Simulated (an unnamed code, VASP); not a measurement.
**One calculation of Al, two programs**

File INCAR:

```
SYSTEM = Al
ALGO = Fast
EDIFF = 1E-7
ENCUT = 520
GGA = PS
ISIF = 2
ISMEAR = 0
LASPH = .True.
LCHARG = .False.
LREAL = .False.
LWAVE = .False.
NBANDS = 22
NELM = 100
PREC = Accurate
SIGMA = 0.15
```

File KPOINTS:

```
k-points
0
Gamma
  14 14 14
  0 0 0
```

Contents of POSCAR:

```
Al
1.0
    3.2128780077     -3.2128780077     -3.2128780077
   -3.2128780077      3.2128780077     -3.2128780077
    3.2128780077      3.2128780077      3.2128780077
Al
8
Direct
    0.5093374227      0.5093374227      0.0000000000
    0.5000000000      0.0000000000      0.0000000000
    0.0000000000      0.5000000000      0.0000000000
    0.0000000000      0.0000000000      0.0000000000
    0.5000000000      0.5000000000      0.5000000000
    0.5000000000      0.0000000000      0.5000000000
    0.0000000000      0.5000000000      0.5000000000
    0.0000000000      0.0000000000      0.5000000000
```

Input for the unnamed code:

```yaml
crystal:
  lattice:
    - [3.2128780077, -3.2128780077, -3.2128780077]
    - [-3.2128780077, 3.2128780077, -3.2128780077]
    - [3.2128780077, 3.2128780077, 3.2128780077]
  atoms:
    - { symbol: Al, position: [0.5093374227, 0.5093374227, 0.0] }
    - { symbol: Al, position: [0.5, 0.0, 0.0] }
    - { symbol: Al, position: [0.0, 0.5, 0.0] }
    - { symbol: Al, position: [0.0, 0.0, 0.0] }
    - { symbol: Al, position: [0.5, 0.5, 0.5] }
    - { symbol: Al, position: [0.5, 0.0, 0.5] }
    - { symbol: Al, position: [0.0, 0.5, 0.5] }
    - { symbol: Al, position: [0.0, 0.0, 0.5] }
basis:
  ecutwfc: 420
kpoints:
  mp_grid: { grid: [14, 14, 14] }
hamiltonian:
  xc: pbesol
scf:
  occupations: { method: gaussian, width: 0.15 }
output:
  forces: true
  stress: true
  eigenvalues: true
```

Alike in both runs: task single point; functional PBEsol; k mesh 14 × 14 × 14; occupations gaussian, width 0.15 eV; no spin polarisation.

|  | VASP | unnamed code |
| --- | --- | --- |
| version | VASP 6.6.1 | unnamed code |
| potentials or method | VASP PAW PBE potentials, release 64 (Al) | scalar-relativistic, plane waves, PAW |
| plane-wave cutoff (eV) | 520 | 420 |
| valence electrons in the cell | 24 | 24 |

```csv
,VASP,unnamed code,unnamed code less VASP
gap on the k mesh at the Fermi level (eV),none,none,-
pressure (GPa),0.0,0.0,-0.06
rms of the force components (eV/Å),0.075,0.075,-0.0004
```

VASP's potentials were made for PBE, not for PBEsol. Atom by atom the forces differ by 0.000 eV/Å (rms over components). A gap of «none» marks a metal or a gap that the smearing closes.

Time and hardware:

|  | unnamed code | VASP |
| --- | --- | --- |
| wall time | 48 s | not given |
| run on | 1 thread | 1 core |
| processor | Arm Neoverse V1 | virtual AMD Turin |
| launch command | `dft run input.yaml --threads 1 --pin off --max-ram 2560MiB --backend cpu --events-out ev --progress --plain --runs-dir out` | `mpirun -np 1 vasp_std > vasp.out` |

Each time is that of a single run on a shared host, so it is rough. A run may also have computed things that aren't shown. The unnamed code was a development build.
